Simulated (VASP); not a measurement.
Set up this calculation in VASP 6.6.1, as the native input.

```
Task                   : electric field gradients
Functional             : LDA
Potentials or basis    : VASP PAW LDA potentials, release 64 (In_d, Pd)
Cutoff                 : 520 eV
k mesh                 : 13 × 13 × 13
Occupations            : fermi-dirac, width 0.03 eV
Spin                   : no spin polarisation
Dipole correction      : no
Further INCAR settings : ALGO = Normal; EDIFF = 1e-08; NBANDS = 18
```

The structure of InPd lies in POSCAR:

```
InPd
1.0
    3.2718847800      0.0000000000      0.0000000000
    0.0000000000      3.2718847800      0.0000000000
    0.0000000000      0.0000000000      3.2718847800
In Pd
1 1
Direct
    0.0000000000      0.0000000000      0.0000000000
    0.5000000000      0.5000000000      0.5000000000
```

These files were run (other wordings do the same):

INCAR

```
PREC     = Accurate       # precision mode
ENCUT    = 520            # plane-wave cutoff, eV
EDIFF    = 1E-8           # SCF threshold, eV
ISMEAR   = -1             # smearing method
SIGMA    = 0.03           # smearing width, eV
LREAL    = F              # projectors in reciprocal space
LASPH    = T              # aspherical terms in the spheres
NELM     = 100            # most SCF steps
ALGO     = Normal         # electronic algorithm
ISIF     = 2              # what is computed and relaxed
LWAVE    = F              # write WAVECAR
LCHARG   = F              # write CHGCAR
GGA      = CA             # functional
LEFG     = T            
NBANDS   = 18             # bands
```

KPOINTS

```
Automatic mesh
0
Gamma
  13 13 13
```

Potentials or basis: VASP PAW LDA potentials, release 64 (In_d, Pd).

Launch:

```sh
$ cat potpaw_LDA.64/In_d/POTCAR potpaw_LDA.64/Pd/POTCAR > POTCAR
$ mpirun -np 1 vasp_std > vasp.out
```

Results of the run:

The pressure is -6.6 GPa. The band gap on the k mesh is zero (an odd number of electrons rules out a gap without spin polarisation) and the largest electric field gradient by atom is under 0.05 V/Å² on every atom.

Caveat: the cell stands under tension; spin-orbit coupling is left out, which moves the levels of the heavy elements.

Wall time 38 s on 1 thread of Intel(R) Xeon(R) Platinum 8259CL CPU @ 2.50GHz (Skylake/Cascade Lake), on a shared host, peak memory 0.17 GiB.
